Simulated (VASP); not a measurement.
# H16SO10 in VASP: a series of runs, part 2 of 2

VASP 6.6.1. The steps go on from the part before.

### 4 Single point, PBEsol

Contents of INCAR:

```
SYSTEM = H16SO10
PREC     = Accurate       ! precision mode
ENCUT    = 520            ! plane-wave cutoff, eV
EDIFF    = 1E-6           ! SCF threshold, eV
ISMEAR   = -1             ! smearing method
SIGMA    = 0.05           ! smearing width, eV
LREAL    = .FALSE.        ! projectors in reciprocal space
LASPH    = .TRUE.         ! aspherical terms in the spheres
NELM     = 120            ! most SCF steps
ALGO     = Normal         ! electronic algorithm
ISIF     = 2              ! what is computed and relaxed
LWAVE    = .FALSE.        ! write WAVECAR
LCHARG   = .FALSE.        ! write CHGCAR
GGA      = PS             ! functional
NBANDS   = 60             ! bands
GGA_COMPAT= .FALSE.
```

Contents of KPOINTS:

```
regular mesh
0
G
  1 1 1
  0 0 0
```

Contents of POSCAR:

```
H16SO10
1.0
    7.0162890000      0.0000000000      0.0000000000
    0.0000000000      7.0162890000      0.0000000000
    0.0000000000      0.0000000000      7.0162890000
O H S
10 16 1
Direct
    0.4088486093      0.6249457512     -0.0280062580
    0.8679089473      0.9590539956      0.0916866452
    0.2919349531      0.8565069084      0.2210000187
    0.2561895612      1.0253711043      0.6893102607
    0.6600070208      0.2858776199      1.0202116817
    0.0464775610      0.4531597829      0.9135313554
    0.9225817238      0.7674854898      0.7423439941
    0.5305368693      0.4831899028      0.5113101812
    0.3549454705      0.2861626709      0.2071037838
    0.0974589274      0.2128048032      0.4186258576
    0.4929386461      0.5327745194      0.0467911171
    0.2921059837      0.5686054266     -0.0141527808
    0.8652152156      0.8177684813      0.0985278685
    0.7662740232      1.0323120955      0.1603269193
    0.3290485896      0.8413849544      0.3651645478
    0.3557721183      0.7648060107      0.1200349644
    0.3665755501      0.9428631004      0.6856188506
    0.1654150791      0.9490629591      0.6113060622
    0.5943882870      0.1831167445      0.9584553886
    0.7840184462      0.3018262218      0.9640851453
    0.1149468045      0.3959358002      0.8053117538
    0.0198823053      0.5744632241      0.8661558838
    0.8743510993      0.8757621016      0.8025610120
    0.8308523209      0.6791196885      0.6849774860
    0.4706619126      0.5759169840      0.6107359603
    0.4351873191      0.4168442891      0.4285028738
    0.1664412626      0.1923381434      0.2185770854
```

Potentials or basis: VASP PAW PBE potentials, release 64 (O, H, S).

The run is started by

```console
$ cat potpaw_PBE.64/O/POTCAR potpaw_PBE.64/H/POTCAR potpaw_PBE.64/S/POTCAR > POTCAR
$ mpirun -np 1 vasp_gam > vasp.out
```

OUTCAR:

```text
SYSTEM = H16SO10
   PREC = Accurate
   ENCUT = 520
   EDIFF = 1E-6
   ISMEAR = -1
   LREAL = .FALSE.
   LASPH = .TRUE.
   NELM = 120
   ISIF = 2
   GGA = PS

 ion  position               nearest neighbor table
   1  0.409  0.625  0.972-  12 0.91  11 1.02
   2  0.868  0.959  0.092-  13 0.99  14 1.00
   3  0.292  0.857  0.221-  15 1.05  16 1.06
   4  0.256  0.025  0.689-  17 0.97  18 1.00
   5  0.660  0.286  0.020-  19 0.96  20 0.96
   6  0.046  0.453  0.914-  22 0.93  21 0.98
   7  0.923  0.767  0.742-  23 0.93  24 0.98
   8  0.531  0.483  0.511-  26 1.00  25 1.04
   9  0.355  0.286  0.207-  27 1.48
  10  0.097  0.213  0.419-  27 1.49
  11  0.493  0.533  0.047-   1 1.02
  12  0.292  0.569  0.986-   1 0.91
  13  0.865  0.818  0.099-   2 0.99
  14  0.766  0.032  0.160-   2 1.00
[... 10 lines left out ...]
  25  0.471  0.576  0.611-   8 1.04
  26  0.435  0.417  0.429-   8 1.00
  27  0.166  0.192  0.219-   9 1.48  10 1.49

  LATTYP: Found a simple cubic cell.
 ALAT       =     7.0162890000

  Lattice vectors:

 A1 = (   7.0162890000,   0.0000000000,   0.0000000000)
 A2 = (   0.0000000000,   7.0162890000,   0.0000000000)
 A3 = (   0.0000000000,   0.0000000000,   7.0162890000)

Analysis of symmetry for initial positions (statically):
=====================================================================
 Subroutine PRICEL returns:
 Original cell was already a primitive cell.

 Routine SETGRP: Setting up the symmetry group for a
 simple cubic supercell.

 Subroutine GETGRP returns: Found  1 space group operations
 (whereof  1 operations were pure point group operations)
 out of a pool of 48 trial point group operations.

The static configuration has the point symmetry C_1 .

Analysis of symmetry for dynamics (positions and initial velocities):
=====================================================================
 Subroutine PRICEL returns:
 Original cell was already a primitive cell.

 Routine SETGRP: Setting up the symmetry group for a
 simple cubic supercell.

 Subroutine GETGRP returns: Found  1 space group operations
 (whereof  1 operations were pure point group operations)
 out of a pool of 48 trial point group operations.

The dynamic configuration has the point symmetry C_1 .

 Subroutine INISYM returns: Found  1 space group operations
 (whereof  1 operations are pure point group operations),
 and found     1 'primitive' translations

----------------------------------------------------------------------------------------

                                     Primitive cell

  volume of cell :     345.4001

  direct lattice vectors                    reciprocal lattice vectors
     7.016289000  0.000000000  0.000000000     0.142525486  0.000000000  0.000000000
     0.000000000  7.016289000  0.000000000     0.000000000  0.142525486  0.000000000
     0.000000000  0.000000000  7.016289000     0.000000000  0.000000000  0.142525486

  length of vectors
     7.016289000  7.016289000  7.016289000     0.142525486  0.142525486  0.142525486

  position of ions in fractional coordinates (direct lattice)
     0.408848609  0.624945751  0.971993742
     0.867908947  0.959053996  0.091686645
     0.291934953  0.856506908  0.221000019
     0.256189561  0.025371104  0.689310261
     0.660007021  0.285877620  0.020211682
     0.046477561  0.453159783  0.913531355
[... 19 lines left out ...]
     0.435187319  0.416844289  0.428502874
     0.166441263  0.192338143  0.218577085

  ion indices of the primitive-cell ions
   primitive index   ion index
                 1           1
                 2           2
                 3           3
                 4           4
                 5           5
                 6           6
[... 19 lines left out ...]
                26          26
                27          27

----------------------------------------------------------------------------------------

 KPOINTS: regular mesh

Automatic generation of k-mesh.
 Grid dimensions read from file:
 generate k-points for:    1    1    1

 Generating k-lattice:

  Cartesian coordinates                     Fractional coordinates (reciprocal lattice)
     0.142525486  0.000000000  0.000000000     1.000000000  0.000000000  0.000000000
     0.000000000  0.142525486  0.000000000     0.000000000  1.000000000  0.000000000
     0.000000000  0.000000000  0.142525486     0.000000000  0.000000000  1.000000000

  Length of vectors
     0.142525486  0.142525486  0.142525486

  Shift w.r.t. Gamma in fractional coordinates (k-lattice)
     0.000000000  0.000000000  0.000000000

 Subroutine IBZKPT returns following result:
 ===========================================

 Found      1 irreducible k-points:

 Following reciprocal coordinates:
            Coordinates               Weight
  0.000000  0.000000  0.000000      1.000000
   k-points           NKPTS =      1   k-points in BZ     NKDIM =      1   number of bands    NBANDS=     60
   number of dos      NEDOS =    301   number of ions     NIONS =     27
   total plane-waves  NPLWV = 157464
   dimension x,y,z NGX =    54 NGY =   54 NGZ =   54
   dimension x,y,z NGXF=   108 NGYF=  108 NGZF=  108
   ions per type =              10  16   1
   NGX,Y,Z   is equivalent  to a cutoff of  12.79, 12.79, 12.79 a.u.
   NGXF,Y,Z  is equivalent  to a cutoff of  25.59, 25.59, 25.59 a.u.
 SYSTEM =  H16SO10
   PREC   = accura    normal or accurate (medium, high low for compatibility)
   ISTART =      0    job   : 0-new  1-cont  2-samecut
   ICHARG =      2    charge: 1-file 2-atom 10-const
   ISPIN  =      1    spin polarized calculation?
   LNONCOLLINEAR =      F non collinear calculations
   LSORBIT =      F    spin-orbit coupling
   LASPH  =      T    aspherical Exc in radial PAW
   ENCUT  =  520.0 eV  38.22 Ry    6.18 a.u.  13.05 13.05 13.05*2*pi/ulx,y,z
   NELM   =    120;   NELMIN=  2; NELMDL= -5     # of ELM steps
   EDIFF  = 0.1E-05   stopping-criterion for ELM
   LREAL  =      F    real-space projection
[... 7 lines left out ...]
   TEBEG  =    0.0;   TEEND  =   0.0 temperature during run
   PSTRESS=    0.0 pullay stress
   NELECT =      82.0000    total number of electrons
   NUPDOWN=      -1.0000    fix difference up-down
   EMIN   =  10.00;   EMAX   =-10.00  energy-range for DOS
   EFERMI =   0.00;   METHOD = LEGACY
   ISMEAR =    -1;   SIGMA  =   0.05  broadening in eV -4-tet -1-fermi 0-gaus
   EFERMI_NEDOS =   21; number of points for ismear=-14 and -15
   IALGO  =     38    algorithm
   IMIX   =      4    mixing-type and parameters
     AMIX     =   0.40;   BMIX     =  1.00
     AMIX_MAG =   1.60;   BMIX_MAG =  1.00
  volume/ion in A,a.u.               =      12.79        86.33
  Fermi-wavevector in a.u.,A,eV,Ry     =   1.013690  1.915597 13.980913  1.027568
  Thomas-Fermi vector in A             =   2.146874
   LORBIT       =      0    0 simple, 1 ext, 2 COOP (PROOUT), +10 PAW based schemes
   GGA     = PS    functional components
   LHFCALC =     F    Hartree Fock is set to
   AEXX    =    0.0000 exact exchange contribution
   IVDW    =     0    specifies the selected vdW correction
   LEPSILON=     F    determine dielectric tensor
   LRPA    =     F    only Hartree local field effects (RPA)
 non-spin polarized calculation
  energy-cutoff  :      520.00
  volume of cell :      345.40
 maximum number of plane-waves:      4658
 NGX is ok and might be reduce to    54

 number of electron      82.0000004 magnetization

 Free energy of the ion-electron system (eV)
  ---------------------------------------------------
  ext. energy  EPLUGINS =         0.00000000
  ---------------------------------------------------
  free energy    TOTEN  =      -133.35456005 eV

  energy without entropy =     -133.35456005  energy(sigma->0) =     -133.35456005

 E-fermi :  -2.2367     XC(G=0):  -6.4081

 val. band max:       -3.4990053105   @ k =   0.0000   0.0000   0.0000
 cond. band min:      -0.2497484328   @ k =   0.0000   0.0000   0.0000
 fundamental gap:      3.2492568778
 Fermi energy:        -2.2366767742

 k-point     1 :       0.0000    0.0000    0.0000
  band No.  band energies     occupation
      1     -24.2981      2.00000
      2     -23.2210      2.00000
      3     -22.9928      2.00000
      4     -22.5741      2.00000
      5     -22.1850      2.00000
      6     -21.9893      2.00000
[... 45 lines left out ...]
     52       5.4832      0.00000
     53       5.7486      0.00000
 [bands above 53 left out]

------------------------ aborting loop because EDIFF is reached ----------------------------------------

  FORCE on cell =-STRESS in cart. coord.  units (eV):
  Direction    XX          YY          ZZ          XY          YZ          ZX
  --------------------------------------------------------------------------------------
  -------------------------------------------------------------------------------------
  Total        4.8692138     -0.2520752     -7.9052990      0.7531659     -4.2927177     -0.7198279
  in kB       22.5864003     -1.1692795    -36.6696255      3.4936452    -19.9122575     -3.3390031
  external PRESSURE =      -5.0841682 kB  Pullay stress =       0.0000000 kB

 VOLUME and BASIS-vectors are now :
 -----------------------------------------------------------------------------
  energy-cutoff  :      520.00
  volume of cell :      345.40
      direct lattice vectors                 reciprocal lattice vectors
     7.016289000  0.000000000  0.000000000     0.142525486  0.000000000  0.000000000
     0.000000000  7.016289000  0.000000000     0.000000000  0.142525486  0.000000000
     0.000000000  0.000000000  7.016289000     0.000000000  0.000000000  0.142525486

 POSITION                                       TOTAL-FORCE (eV/Angst)
 -----------------------------------------------------------------------------------
      2.86860      4.38480      6.81979         4.509288      1.074896      0.578367
      6.08950      6.72900      0.64330        -0.238837     -0.063396     -0.319077
      2.04830      6.00950      1.55060         0.253319      0.233909      2.459094
      1.79750      0.17801      4.83640        -0.444347     -0.702738     -0.503733
      4.63080      2.00580      0.14181        -0.184025      0.794663      0.941989
      0.32610      3.17950      6.40960         1.136907     -3.015112      0.620336
[... 19 lines left out ...]
      3.05340      2.92470      3.00650         0.165510      0.469994      0.558758
      1.16780      1.34950      1.53360         0.928281      0.674066      2.438838
 -----------------------------------------------------------------------------------
    total drift:                                0.001174      0.001389     -0.001345

  FREE ENERGIE OF THE ION-ELECTRON SYSTEM (eV)
  ---------------------------------------------------
  free  energy   TOTEN  =      -133.3545600486 eV

  energy  without entropy=     -133.3545600486  energy(sigma->0) =     -133.35456005
```

Run time: 44 s. Hardware: 1 thread of Intel Xeon 8481C, shared host; peak memory 0.39 GiB.

What came out:

```yaml
Free_energy: -133.3546 eV
Pressure: -0.5 GPa
Largest_force: 4.672 eV/Å
```

Forces on the atoms (eV/Å):
```
O    4.509  1.075  0.578
O   -0.239 -0.063 -0.319
O    0.253  0.234  2.459
O   -0.444 -0.703 -0.504
O   -0.184  0.795  0.942
O    1.137 -3.015  0.620
O    1.587 -2.660 -1.539
O   -0.579  1.631  1.420
O   -0.872 -0.253 -0.475
O   -0.409 -0.419 -2.000
H   -0.377  0.392 -1.008
H   -4.012 -2.084  0.030
H   -0.478  1.068  0.630
H    0.500 -1.060 -0.431
H   -0.304 -0.141 -3.144
H    0.007  0.508  0.996
H    0.585 -0.121  0.363
H   -0.007  0.683  0.623
H   -0.313 -0.354 -0.481
H    0.905  0.045 -0.590
H   -0.140 -0.434  0.258
H   -1.024  3.191 -0.981
H   -1.375  1.888  1.263
H   -0.321  0.737  0.126
H    0.500 -2.083 -1.834
H    0.166  0.470  0.559
S    0.928  0.674  2.439
```

Levels at points of the mesh, in eV from the Fermi level:
```
           k point  band 38  band 39  band 40  band 41  band 42  band 43  band 44  band 45
(0.00, 0.00, 0.00)    -1.63    -1.49    -1.34    -1.26     1.99     3.00     5.14     5.75
```

Caveat: the k points lie up to 0.90 Å⁻¹ apart, too coarse for converged energies, forces and pressures; the PAW data sets were made with another functional, which shifts forces and pressure a little.

### 5 Single point, PBEsol

Contents of INCAR:

```
SYSTEM = H16SO10
PREC = Accurate
ENCUT = 520
EDIFF = 1E-6
ISMEAR = -1
SIGMA = 0.05
LREAL = .False.
LASPH = .True.
NELM = 120
ALGO = Normal
ISIF = 2
LWAVE = .False.
LCHARG = .False.
GGA = PS
NBANDS = 60
GGA_COMPAT = .False.
```

Contents of KPOINTS:

```
Automatic mesh
0
Gamma
  1 1 1
  0 0 0
```

Contents of POSCAR:

```
H16SO10
1.0
    7.0162890000      0.0000000000      0.0000000000
    0.0000000000      7.0162890000      0.0000000000
    0.0000000000      0.0000000000      7.0162890000
O H S
10 16 1
Direct
    0.3996842205      0.6435738323      0.0376409809
    0.8801376340      0.9540370985      0.0571954776
    0.4193099800      0.9079586089      0.2585412317
    0.3709938402      0.9798057064      0.6867733071
    0.6491323262      0.2568879361      1.0452249045
    0.1184814366      0.4396341143      0.8592148927
    0.8422686124      0.7267374534      0.7620837739
    0.4373252014      0.6008589441      0.5057801923
    0.3071281699      0.2925193076      0.2716250713
    0.0313698595      0.0907032193      0.3695543328
    0.3507267161      0.6452841381     -0.0869833041
    0.3769941632      0.4972714208      0.0521215702
    0.8834299727      0.8785698537      0.1734677691
    0.7946080898      1.0479756464      0.0955918435
    0.4858266243      1.0043058375      0.2039254654
    0.4315101616      0.8106137019      0.1419838892
    0.3217227797      0.9033122780      0.5791380600
    0.3112614090      1.1056272055      0.6938425712
    0.5779123408      0.3331533236      1.1413155872
    0.6374879940      0.3182879154      0.9200020125
    0.0581361458      0.3063727848      0.8529295187
    0.0342203692      0.5157997340      0.7794576307
    0.7827927270      0.7137818867      0.6442864597
    0.8518320725      0.8293985610      0.8476703283
    0.3667038231      0.4822349821      0.4850569867
    0.5040698865      0.6623444388      0.4060693623
    0.1640325819      0.1437512052      0.2216413834
```

The run is started by

```console
$ cat potpaw_PBE.64/O/POTCAR potpaw_PBE.64/H/POTCAR potpaw_PBE.64/S/POTCAR > POTCAR
$ mpirun -np 1 vasp_gam > vasp.out
```

Wall time 65 s (1 thread of Intel Xeon 8481C, shared host); peak memory 0.4 GiB.

It converged, with:

```yaml
Free_energy: -133.2329 eV
Pressure: 1.3 GPa
Largest_force: 4.844 eV/Å
```

Forces on the atoms (eV/Å):
```
O    0.436 -3.539  0.814
O    1.368 -2.337 -0.577
O   -1.760 -3.163  0.364
O    0.092 -0.102  0.267
O   -0.330  0.266  0.466
O   -0.367 -2.753 -0.012
O    1.934 -3.650  0.395
O   -0.635 -0.459  2.669
O   -0.874 -0.471  0.093
O    0.180  0.256  0.685
H   -0.725  1.003 -2.325
H    0.132  2.290  0.761
H    0.414 -0.505 -0.074
H   -2.034  2.640  0.056
H    2.577  3.864 -1.375
H   -0.933 -0.061  1.359
H    0.112  0.562  0.372
H   -0.143 -0.498 -0.472
H    0.415 -0.364 -0.730
H   -0.031  0.021  0.450
H    0.886  1.867  0.124
H   -0.649  0.905 -0.048
H   -1.401  0.979 -1.417
H   -0.528  2.198  0.916
H    0.546  0.408 -1.002
H    0.051  0.127 -1.531
S    1.267  0.516 -0.227
```

Stress tensor (GPa, compression positive):
```
 0.99 -0.74  0.93
-0.74  0.38 -0.28
 0.93 -0.28  2.61
```

Levels at points of the mesh, in eV from the Fermi level:
```
           k point  band 39  band 40  band 41  band 42  band 43  band 44
(0.00, 0.00, 0.00)    -1.61    -1.34    -1.20     1.45     3.19     5.03
```

Caveat: the k points lie up to 0.90 Å⁻¹ apart, too coarse for converged energies, forces and pressures; the atoms stand as in a frame of molecular dynamics; the PAW data sets were made with another functional, which shifts forces and pressure a little.

### 6 Overview

```csv
cell,pressure (GPa),largest force (eV/Å)
"as given, atomic positions A",-0.8,7.20
"as given, atomic positions B",-1.7,6.16
"as given, atomic positions C",-0.5,4.67
"as given, atomic positions D",1.3,4.84
```

Alike in all rows: task single point; level PBEsol; potentials or basis VASP PAW PBE potentials, release 64 (O, H, S); no spin polarisation; k mesh 1 × 1 × 1; cutoff (eV) 520; smearing fermi-dirac 0.05 eV.

Caveats: all runs use coarse meshes; the PAW data sets were made with another functional, which shifts forces and pressure a little; the atoms stand as in a frame of molecular dynamics (at least some runs).

Total energies depend on the potentials used, so only differences within one code and one set of settings carry meaning.
